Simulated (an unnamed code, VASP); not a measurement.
## Two plane-wave programs on Cr

```
Cr
1.0
     2.41475    0.00000    0.00000
    -0.80492    2.27665    0.00000
     0.00000    0.00000   24.85818
Cr
6
Direct
  0.50000 0.50000 0.30485
  0.00000 0.00000 0.38065
  0.50000 0.50000 0.46033
  0.00000 0.00000 0.53967
  0.50000 0.50000 0.61935
  0.00000 0.00000 0.69515
```

Alike in both runs: functional LDA; k mesh 15 × 15 × 1; occupations gaussian, width 0.1 eV; no spin polarisation.

The unnamed code relaxed the structure, and its values are those at the end. VASP's run is a single point on that final structure, the one shown.

|  | VASP | unnamed code |
| --- | --- | --- |
| version | VASP 6.6.1 | unnamed code |
| potentials or method | VASP PAW LDA potentials, release 64 (Cr_pv) | scalar-relativistic, plane waves, PAW |
| plane-wave cutoff (eV) | 520 | 420 |
| valence electrons in the cell | 72 | 84 |

```tsv
	VASP	unnamed code	unnamed code less VASP
gap on the k mesh at the Fermi level (eV)	none	none	-
rms of the force components (eV/Å)	0.010	0.000	-0.0102
```

LDA's correlation is that of Perdew and Zunger in VASP and of Perdew and Wang (1992) in the unnamed code. A gap of «none» marks a metal or a gap that the smearing closes. VASP's potentials hold 72 valence electrons a cell and the unnamed code's 84, so a difference there can come from the potentials and not from the codes. The unnamed code's warnings: xc potential rough in thin density.

Cost of the runs:

- unnamed code: 38 s of wall time on 4 threads of an Intel Xeon 6975P-C (Granite Rapids), started by `dft run input.yaml --threads 4 --pin off --max-ram 8192MiB --backend cpu --events-out ev --progress --plain --runs-dir out`.

Each run was timed once on a host shared with other jobs, which can slow it. The unnamed code's time covers its whole relaxation, of 5 steps. The unnamed code was a development build. These times show the scale of the cost.
